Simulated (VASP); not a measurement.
# Sn8O15 (a cell with a defect) in VASP: further runs

The runs below take Sn8O15 (a cell with a defect) through single point, with PBE.

All numbers are computed with VASP 6.6.1; they aren't measurements. Logs are shortened: lines on timing, memory, paths and dates and some standing lists are left out, and cuts for length are marked.

### Step 1. The cell of the first run

The cell holds a defect, 23 atoms: a = 6.827 Å, b = 6.827 Å, c = 6.476 Å, α = 90.00°, β = 90.00°, γ = 90.00°.

### Step 2. Single point, PBE

File INCAR:

```
  ALGO = Normal
  EDIFF = 1E-6
  ENCUT = 520
  GGA = PE
  GGA_COMPAT = F
  ISIF = 2
  ISMEAR = -1
  LASPH = T
  LCHARG = F
  LREAL = F
  LWAVE = F
  NBANDS = 118
  NELECT = 200.0
  NELM = 120
  PREC = Accurate
  SIGMA = 0.01
```

File KPOINTS:

```
k-points
0
Gamma
  1 1 1
```

File POSCAR:

```
Sn8O15
1.0
    4.8274600320      4.8274600320      0.0000000000
   -4.8274600320      4.8274600320      0.0000000000
    0.0000000000      0.0000000000      6.4759066843
Sn O
8 15
Direct
   -0.0182486486      0.4998117881      0.2305279104
    0.5001379269     -0.0015825442      0.2507322574
    0.0053003339     -0.0000802756     -0.0010061838
    0.4825077970      0.4982518242     -0.0009135833
   -0.0197228819      0.5002418070      0.7673288569
    0.5010541205     -0.0009430173      0.7475064609
    0.0025520366     -0.0014502663      0.4991657234
    0.5322374824      0.4998802557      0.4991462669
    0.0137828569      0.7997655749      0.2510697250
    0.4957659963      0.3100596047      0.2564119332
    0.0017789305      0.1991175388      0.2521852869
    0.4805365771      0.6871579912      0.2563559748
    0.3103991838      0.0049735014     -0.0012439132
    0.7861957808      0.5074807602     -0.0005116783
    0.1821905295      0.4921001819     -0.0017082917
    0.6971572403     -0.0057568451     -0.0002858293
    0.0127988403      0.8001404697      0.7468207296
    0.4968038138      0.3099748747      0.7424355490
    0.0015984970      0.1991648402      0.7463725609
    0.4857429196      0.6876759556      0.7420179415
    0.3071272572      0.0062593105      0.4993332735
    0.8342263892      0.5051556126      0.4985524609
    0.6966857544     -0.0084539214      0.4987037443
```

Potentials or basis: VASP PAW PBE potentials, release 64 (Sn_d, O).

Run with:

```
$ cat potpaw_PBE.64/Sn_d/POTCAR potpaw_PBE.64/O/POTCAR > POTCAR
$ mpirun -np 1 vasp_gam > vasp.out
```

OUTCAR:

```text
EDIFF = 1E-6
   ENCUT = 520
   GGA = PE
   ISIF = 2
   ISMEAR = -1
   LASPH = T
   LREAL = F
   NELECT = 200.0
   NELM = 120
   PREC = Accurate

 ion  position               nearest neighbor table
   1  0.982  0.500  0.231-  14 2.01  22 2.01  15 2.03  11 2.06   9 2.06   5 3.00   5 3.48   8 3.53
                             4 3.72   3 3.73   3 3.73   4 3.73
   2  0.500  0.998  0.251-  21 2.08  13 2.08  23 2.09  16 2.11  10 2.13  12 2.13   6 3.22   6 3.26
                             3 3.75
   3  0.005  1.000  0.999-  13 2.08  16 2.10  19 2.13  17 2.13   9 2.13  11 2.13   7 3.24   7 3.24
                             5 3.73   1 3.73   1 3.73   5 3.73   2 3.75   6 3.76
   4  0.483  0.498  0.999-  15 2.05  14 2.07  18 2.10  10 2.11  12 2.11  20 2.11   8 3.26   8 3.26
                             5 3.71   1 3.72   1 3.73   5 3.74
   5  0.980  0.500  0.767-  14 2.00  22 2.01  15 2.03  17 2.06  19 2.07   1 3.00   1 3.48   8 3.52
                             4 3.71   3 3.73   3 3.73   4 3.74
   6  0.501  0.999  0.748-  21 2.08  13 2.08  23 2.09  16 2.11  18 2.12  20 2.13   2 3.22   2 3.26
                             3 3.76
   7  0.003  0.999  0.499-  21 2.08  23 2.09  17 2.10   9 2.10  11 2.11  19 2.11   3 3.24   3 3.24

   8  0.532  0.500  0.499-  10 2.05  20 2.05  18 2.05  12 2.06  22 2.06   4 3.26   4 3.26   5 3.52
                             1 3.53
   9  0.014  0.800  0.251-   1 2.06   7 2.10   3 2.13
  10  0.496  0.310  0.256-   8 2.05   4 2.11   2 2.13
  11  0.002  0.199  0.252-   1 2.06   7 2.11   3 2.13
  12  0.481  0.687  0.256-   8 2.06   4 2.11   2 2.13
  13  0.310  0.005  0.999-   3 2.08   2 2.08   6 2.08
  14  0.786  0.507  0.999-   5 2.00   1 2.01   4 2.07
  15  0.182  0.492  0.998-   1 2.03   5 2.03   4 2.05
  16  0.697  0.994  1.000-   3 2.10   2 2.11   6 2.11
  17  0.013  0.800  0.747-   5 2.06   7 2.10   3 2.13
  18  0.497  0.310  0.742-   8 2.05   4 2.10   6 2.12
  19  0.002  0.199  0.746-   5 2.07   7 2.11   3 2.13
  20  0.486  0.688  0.742-   8 2.05   4 2.11   6 2.13
  21  0.307  0.006  0.499-   7 2.08   2 2.08   6 2.08
  22  0.834  0.505  0.499-   5 2.01   1 2.01   8 2.06
  23  0.697  0.992  0.499-   7 2.09   2 2.09   6 2.09

  LATTYP: Found a simple tetragonal cell.
 ALAT       =     6.8270594491
 C/A-ratio  =     0.9485645661

  Lattice vectors:

 A1 = (   4.8274600320,   4.8274600320,   0.0000000000)
 A2 = (  -4.8274600320,   4.8274600320,   0.0000000000)
 A3 = (   0.0000000000,   0.0000000000,   6.4759066843)

Analysis of symmetry for initial positions (statically):
=====================================================================
 Subroutine PRICEL returns:
 Original cell was already a primitive cell.

 Routine SETGRP: Setting up the symmetry group for a
 simple tetragonal supercell.

 Subroutine GETGRP returns: Found  1 space group operations
 (whereof  1 operations were pure point group operations)
 out of a pool of 16 trial point group operations.

The static configuration has the point symmetry C_1 .

Analysis of symmetry for dynamics (positions and initial velocities):
=====================================================================
 Subroutine PRICEL returns:
 Original cell was already a primitive cell.

 Routine SETGRP: Setting up the symmetry group for a
 simple tetragonal supercell.

 Subroutine GETGRP returns: Found  1 space group operations
 (whereof  1 operations were pure point group operations)
 out of a pool of 16 trial point group operations.

The dynamic configuration has the point symmetry C_1 .

 Subroutine INISYM returns: Found  1 space group operations
 (whereof  1 operations are pure point group operations),
 and found     1 'primitive' translations

----------------------------------------------------------------------------------------

                                     Primitive cell

  volume of cell :     301.8339

  direct lattice vectors                    reciprocal lattice vectors
     4.827460032  4.827460032  0.000000000     0.103574136  0.103574136  0.000000000
    -4.827460032  4.827460032  0.000000000    -0.103574136  0.103574136  0.000000000
     0.000000000  0.000000000  6.475906684     0.000000000  0.000000000  0.154418531

  length of vectors
     6.827059449  6.827059449  6.475906684     0.146475947  0.146475947  0.154418531

  position of ions in fractional coordinates (direct lattice)
     0.981751351  0.499811788  0.230527910
     0.500137927  0.998417456  0.250732257
     0.005300334  0.999919724  0.998993816
     0.482507797  0.498251824  0.999086417
     0.980277118  0.500241807  0.767328857
     0.501054121  0.999056983  0.747506461
[... 15 lines left out ...]
     0.834226389  0.505155613  0.498552461
     0.696685754  0.991546079  0.498703744

  ion indices of the primitive-cell ions
   primitive index   ion index
                 1           1
                 2           2
                 3           3
                 4           4
                 5           5
                 6           6
[... 15 lines left out ...]
                22          22
                23          23

----------------------------------------------------------------------------------------

 KPOINTS: k-points

Automatic generation of k-mesh.
 Grid dimensions read from file:
 generate k-points for:    1    1    1

 Generating k-lattice:

  Cartesian coordinates                     Fractional coordinates (reciprocal lattice)
     0.103574136  0.103574136  0.000000000     1.000000000  0.000000000  0.000000000
    -0.103574136  0.103574136  0.000000000     0.000000000  1.000000000  0.000000000
     0.000000000  0.000000000  0.154418531     0.000000000  0.000000000  1.000000000

  Length of vectors
     0.146475947  0.146475947  0.154418531

  Shift w.r.t. Gamma in fractional coordinates (k-lattice)
     0.000000000  0.000000000  0.000000000

 Subroutine IBZKPT returns following result:
 ===========================================

 Found      1 irreducible k-points:

 Following reciprocal coordinates:
            Coordinates               Weight
  0.000000  0.000000  0.000000      1.000000
   k-points           NKPTS =      1   k-points in BZ     NKDIM =      1   number of bands    NBANDS=    118
   number of dos      NEDOS =    301   number of ions     NIONS =     23
   total plane-waves  NPLWV = 139968
   dimension x,y,z NGX =    54 NGY =   54 NGZ =   48
   dimension x,y,z NGXF=   108 NGYF=  108 NGZF=   96
   ions per type =               8  15
   NGX,Y,Z   is equivalent  to a cutoff of  13.15, 13.15, 12.32 a.u.
   NGXF,Y,Z  is equivalent  to a cutoff of  26.30, 26.30, 24.64 a.u.
 SYSTEM =  unknown system
   PREC   = accura    normal or accurate (medium, high low for compatibility)
   ISTART =      0    job   : 0-new  1-cont  2-samecut
   ICHARG =      2    charge: 1-file 2-atom 10-const
   ISPIN  =      1    spin polarized calculation?
   LNONCOLLINEAR =      F non collinear calculations
   LSORBIT =      F    spin-orbit coupling
   LASPH  =      T    aspherical Exc in radial PAW
   ENCUT  =  520.0 eV  38.22 Ry    6.18 a.u.  12.69 12.69 12.04*2*pi/ulx,y,z
   NELM   =    120;   NELMIN=  2; NELMDL= -5     # of ELM steps
   EDIFF  = 0.1E-05   stopping-criterion for ELM
   LREAL  =      F    real-space projection
   EDIFFG = 0.1E-04   stopping-criterion for IOM
   NSW    =      0    number of steps for IOM
   IBRION =     -1    ionic relax: 0-MD 1-quasi-New 2-CG
   NFREE  =      0    steps in history (QN), initial steepest desc. (CG)
   ISIF   =      2    stress and relaxation
   ISYM   =      2    0-nonsym 1-usesym 2-fastsym
   POTIM  = 0.5000    time-step for ionic-motion
   TEBEG  =    0.0;   TEEND  =   0.0 temperature during run
   PSTRESS=    0.0 pullay stress
   NELECT =     200.0000    total number of electrons
   NUPDOWN=      -1.0000    fix difference up-down
   EMIN   =  10.00;   EMAX   =-10.00  energy-range for DOS
   EFERMI =   0.00;   METHOD = LEGACY
   ISMEAR =    -1;   SIGMA  =   0.01  broadening in eV -4-tet -1-fermi 0-gaus
   EFERMI_NEDOS =   21; number of points for ismear=-14 and -15
   IALGO  =     38    algorithm
   IMIX   =      4    mixing-type and parameters
     AMIX     =   0.40;   BMIX     =  1.00
     AMIX_MAG =   1.60;   BMIX_MAG =  1.00
  volume/ion in A,a.u.               =      13.12        88.56
  Fermi-wavevector in a.u.,A,eV,Ry     =   1.427235  2.697083 27.715067  2.037000
  Thomas-Fermi vector in A             =   2.547426
   LORBIT       =      0    0 simple, 1 ext, 2 COOP (PROOUT), +10 PAW based schemes
   GGA     = PE    functional components
   LHFCALC =     F    Hartree Fock is set to
   AEXX    =    0.0000 exact exchange contribution
   IVDW    =     0    specifies the selected vdW correction
   LEPSILON=     F    determine dielectric tensor
   LRPA    =     F    only Hartree local field effects (RPA)
 non-spin polarized calculation
  energy-cutoff  :      520.00
  volume of cell :      301.83
 maximum number of plane-waves:      4061
 NGX is ok and might be reduce to    50

 number of electron     200.0000032 magnetization

 Free energy of the ion-electron system (eV)
  ---------------------------------------------------
  ext. energy  EPLUGINS =         0.00000000
  ---------------------------------------------------
  free energy    TOTEN  =      -150.73906608 eV

  energy without entropy =     -150.73379804  energy(sigma->0) =     -150.73643206

 E-fermi :   5.3491     XC(G=0): -10.6653

 val. band max:        5.3140801654   @ k =   0.0000   0.0000   0.0000
 cond. band min:       5.3842093842   @ k =   0.0000   0.0000   0.0000
 fundamental gap:      0.0701292188
 Fermi energy:         5.3491447748

 k-point     1 :       0.0000    0.0000    0.0000
  band No.  band energies     occupation
      1     -16.2907      2.00000
      2     -15.9008      2.00000
      3     -15.4955      2.00000
      4     -15.4879      2.00000
      5     -15.4085      2.00000
      6     -15.3847      2.00000
[... 104 lines left out ...]
    111      12.2605      0.00000
    112      12.3680      0.00000
 [bands above 112 left out]

------------------------ aborting loop because EDIFF is reached ----------------------------------------

  FORCE on cell =-STRESS in cart. coord.  units (eV):
  Direction    XX          YY          ZZ          XY          YZ          ZX
  --------------------------------------------------------------------------------------
  -------------------------------------------------------------------------------------
  Total      -21.4667929    -19.5168820    -15.0595076      5.2251304      0.0379032      0.0062857
  in kB     -113.9488110   -103.5984047    -79.9380228     27.7357405      0.2011954      0.0333651
  external PRESSURE =     -99.1617462 kB  Pullay stress =       0.0000000 kB

 VOLUME and BASIS-vectors are now :
 -----------------------------------------------------------------------------
  energy-cutoff  :      520.00
  volume of cell :      301.83
      direct lattice vectors                 reciprocal lattice vectors
     4.827460032  4.827460032  0.000000000     0.103574136  0.103574136  0.000000000
    -4.827460032  4.827460032  0.000000000    -0.103574136  0.103574136  0.000000000
     0.000000000  0.000000000  6.475906684     0.000000000  0.000000000  0.154418531

 POSITION                                       TOTAL-FORCE (eV/Angst)
 -----------------------------------------------------------------------------------
      2.32654      7.15219      1.49288         0.166702      0.166946      0.007595
     -2.40542      7.23422      1.62372         0.021120      0.085053     -0.182866
     -4.80149      4.85266      6.46939         0.032431     -0.103852      0.024833
     -0.07600      4.73458      6.46999         0.161302      0.160068      0.012014
      2.31735      7.14715      4.96915         0.195590      0.156049     -0.001644
     -2.40409      7.24173      4.84078         0.059327      0.044788      0.186105
[... 15 lines left out ...]
      1.58858      6.46581      3.22858         0.236701      0.310988      0.004512
     -1.42343      8.14987      3.22956         0.172937     -0.150448      0.010715
 -----------------------------------------------------------------------------------
    total drift:                               -0.001432      0.001205     -0.000081

  FREE ENERGIE OF THE ION-ELECTRON SYSTEM (eV)
  ---------------------------------------------------
  free  energy   TOTEN  =      -150.7390660823 eV

  energy  without entropy=     -150.7337980355  energy(sigma->0) =     -150.73643206
```

Run time: 74 s. Hardware: 1 thread of Intel Xeon 8481C, shared host; peak memory 0.32 GiB.

Results:

* Free energy: -150.7391 eV
* Largest force: 0.391 eV/Å

Forces in eV/Å, atoms in the order of the input:
```
Sn   0.167  0.167  0.008
Sn   0.021  0.085 -0.183
Sn   0.032 -0.104  0.025
Sn   0.161  0.160  0.012
Sn   0.196  0.156 -0.002
Sn   0.059  0.045  0.186
Sn  -0.012 -0.075 -0.021
Sn  -0.225 -0.289 -0.011
O   -0.100  0.191 -0.061
O    0.291 -0.118 -0.170
O   -0.144 -0.319 -0.023
O   -0.264  0.200 -0.058
O   -0.229  0.072  0.005
O   -0.166 -0.130  0.019
O   -0.074 -0.256 -0.014
O    0.319 -0.014 -0.023
O   -0.068  0.173  0.079
O    0.262 -0.095  0.131
O   -0.172 -0.316 -0.006
O   -0.280  0.144  0.082
O   -0.185  0.160  0.009
O    0.237  0.311  0.005
O    0.173 -0.150  0.011
```

Caveat: the k points lie up to 0.97 Å⁻¹ apart, too coarse for converged energies, forces and pressures; the cell carries a net charge on a neutralising background, which shifts energy and pressure; the cell is charged against a uniform background, so pressure and absolute levels hang on convention; spin-orbit coupling is left out, which moves the levels of the heavy elements.

### Step 3. Single point, PBE

File INCAR:

```
SYSTEM = Sn8O15
ALGO = Normal ; EDIFF = 1E-6
ENCUT = 520 ; GGA = PE
GGA_COMPAT = .False. ; ISIF = 2
ISMEAR = 0 ; LASPH = .True.
LCHARG = .False. ; LREAL = .False.
LWAVE = .False. ; NBANDS = 118
NELECT = 200.0 ; NELM = 120
PREC = Accurate ; SIGMA = 0.01
```

File KPOINTS:

```
Automatic mesh
0
Gamma
  1 1 1
  0.25 0.25 0.25
```

POSCAR is that of step 2.

Potentials or basis: VASP PAW PBE potentials, release 64 (Sn_d, O).

Run with:

```
$ cat potpaw_PBE.64/Sn_d/POTCAR potpaw_PBE.64/O/POTCAR > POTCAR
$ mpirun -np 1 vasp_std > vasp.out
```

It took 7.1 min on 1 thread of Intel Xeon 8481C, shared host; peak memory 0.38 GiB.

Results (log left out):

| Quantity | Value |
| --- | --- |
| Free energy | -153.8489 eV |
| Largest force | 0.072 eV/Å |

Forces in eV/Å, atoms in the order of the input:
```
Sn  -0.004  0.012  0.021
Sn  -0.017  0.008 -0.005
Sn   0.006  0.007  0.027
Sn  -0.005  0.004  0.020
Sn   0.023 -0.004 -0.015
Sn   0.009 -0.025  0.008
Sn  -0.007  0.028 -0.023
Sn  -0.022 -0.015 -0.024
O   -0.031 -0.021  0.007
O    0.024 -0.048 -0.045
O    0.030  0.029  0.003
O   -0.004  0.068  0.024
O   -0.009 -0.034  0.003
O   -0.013 -0.056  0.017
O    0.021  0.057 -0.015
O    0.016  0.035 -0.020
O    0.005 -0.037  0.012
O   -0.007 -0.025  0.006
O    0.003  0.027 -0.033
O   -0.045 -0.001  0.008
O   -0.002 -0.042  0.014
O    0.022  0.002  0.006
O    0.005  0.030  0.007
```

Levels at points of the mesh, in eV from the Fermi level:
```
           k point  band 98  band 99  band 100  band 101  band 102  band 103
(0.25, 0.25, 0.25)    -0.45    -0.37     -0.09      1.91      3.45      3.76
```

Caveat: the cell carries a net charge on a neutralising background, which shifts energy and pressure; the cell is charged against a uniform background, so pressure and absolute levels hang on convention; spin-orbit coupling is left out, which moves the levels of the heavy elements.
